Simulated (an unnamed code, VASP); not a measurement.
# Two plane-wave programs on CdIn2O4

File POSCAR:

```
CdIn2O4
1.0
    0.0000000000      4.6003628490      4.6003628490
    4.6003628490      0.0000000000      4.6003628490
    4.6003628490      4.6003628490      0.0000000000
Cd In O
2 4 8
Direct
    0.0000000000      0.0000000000      0.0000000000
    0.2500000000      0.2500000000      0.2500000000
    0.6250000000      0.6250000000      0.6250000000
    0.1250000000      0.6250000000      0.6250000000
    0.6250000000      0.6250000000      0.1250000000
    0.6250000000      0.1250000000      0.6250000000
    0.8618762711      0.8618762711      0.8618762711
    0.8356288134      0.3881237289      0.3881237289
    0.8618762711      0.8618762711      0.4143711866
    0.3881237289      0.8356288134      0.3881237289
    0.4143711866      0.8618762711      0.8618762711
    0.3881237289      0.3881237289      0.3881237289
    0.8618762711      0.4143711866      0.8618762711
    0.3881237289      0.3881237289      0.8356288134
```

INCAR.step1

```
SYSTEM = CdIn2O4
PREC = Accurate ; ENCUT = 660
ISMEAR = 0 ; SIGMA = 0.01
LREAL = .FALSE. ; LASPH = .TRUE.
NELM = 120 ; NBANDS = 75
GGA = PE ; ALGO = Normal
EDIFF = 1E-5 ; LWAVE = .TRUE.
LCHARG = .FALSE. ; GGA_COMPAT = .FALSE.
```

INCAR.step2

```
SYSTEM = CdIn2O4
PREC = Accurate ; ENCUT = 660
EDIFF = 1E-6 ; ISMEAR = 0
SIGMA = 0.01 ; LREAL = .FALSE.
LASPH = .TRUE. ; NELM = 120
ALGO = Normal ; ISIF = 2
LWAVE = .FALSE. ; LCHARG = .TRUE.
METAGGA = R2SCAN ; LMIXTAU = .TRUE.
LELF = .TRUE. ; LVHAR = .TRUE.
NBANDS = 75 ; ISTART = 1
GGA_COMPAT = .FALSE.
```

Contents of KPOINTS:

```
regular mesh
0
G
  6 6 6
  0 0 0
```

Input for the unnamed code:

```yaml
crystal:
  lattice:
    - [0.0, 4.600362849, 4.600362849]
    - [4.600362849, 0.0, 4.600362849]
    - [4.600362849, 4.600362849, 0.0]
  atoms:
    - { symbol: Cd, position: [0.0, 0.0, 0.0] }
    - { symbol: Cd, position: [0.25, 0.25, 0.25] }
    - { symbol: In, position: [0.625, 0.625, 0.625] }
    - { symbol: In, position: [0.125, 0.625, 0.625] }
    - { symbol: In, position: [0.625, 0.625, 0.125] }
    - { symbol: In, position: [0.625, 0.125, 0.625] }
    - { symbol: O, position: [0.8618762711, 0.8618762711, 0.8618762711] }
    - { symbol: O, position: [0.8356288134, 0.3881237289, 0.3881237289] }
    - { symbol: O, position: [0.8618762711, 0.8618762711, 0.4143711866] }
    - { symbol: O, position: [0.3881237289, 0.8356288134, 0.3881237289] }
    - { symbol: O, position: [0.4143711866, 0.8618762711, 0.8618762711] }
    - { symbol: O, position: [0.3881237289, 0.3881237289, 0.3881237289] }
    - { symbol: O, position: [0.8618762711, 0.4143711866, 0.8618762711] }
    - { symbol: O, position: [0.3881237289, 0.3881237289, 0.8356288134] }
kpoints:
  mp_grid: { grid: [6, 6, 6] }
  band_path:
    path:
      - [0.0, 0.0, 0.0]
      - [0.5, 0.0, 0.5]
      - [0.625, 0.25, 0.625]
      - [0.375, 0.375, 0.75]
      - [0.5, 0.5, 0.5]
      - [0.5, 0.25, 0.75]
      - [0.0, 0.0, 0.5]
    npoints: 1
hamiltonian:
  xc: r2scan
scf:
  occupations: { method: fixed }
  n_extra_bands: 7
output:
  forces: true
  stress: true
  eigenvalues: true
  write_density: true
  write_potential: true
  elf: true
  volumetric_format: npy
```

Alike in both runs: task single point; functional r2SCAN; k mesh 6 × 6 × 6; no spin polarisation.

|  | VASP | unnamed code |
| --- | --- | --- |
| version | VASP 6.6.1 | unnamed code |
| potentials or method | VASP PAW PBE potentials, release 64 (Cd, In_d, O) | plane waves, PAW |
| plane-wave cutoff (eV) | 660 | 500 |
| occupations | gaussian, width 0.01 eV | fixed |
| valence electrons in the cell | 124 | 140 |

|  | VASP | unnamed code | unnamed code less VASP |
| --- | --- | --- | --- |
| gap on the k mesh at the Fermi level (eV) | 1.57 | 1.57 | -0.001 |
| pressure (GPa) | 1.0 | 0.0 | -0.98 |
| rms of the force components (eV/Å) | 0.003 | 0.000 | -0.0033 |

VASP's potentials were made for PBE, not for r2SCAN. Atom by atom the forces differ by 0.004 eV/Å (rms over components). VASP's potentials hold 124 valence electrons a cell and the unnamed code's 140, so a difference there can come from the potentials and not from the codes.

Time and hardware:

|  | unnamed code | VASP |
| --- | --- | --- |
| wall time | 13 s | not given |
| run on | 4 threads | 1 core |
| processor | Arm Neoverse V1 | Intel Xeon Platinum 8488C (Sapphire Rapids) |
| launch command | `dft run input.yaml --threads 4 --pin off --max-ram 7372MiB --backend cpu --events-out ev --progress --plain --runs-dir out` | `mpirun -np 1 vasp_std > vasp.out` |

Each time is that of a single run on a shared host, so it is rough. A time includes anything else that the run computed. The unnamed code was a development build. These times show the scale of the cost.
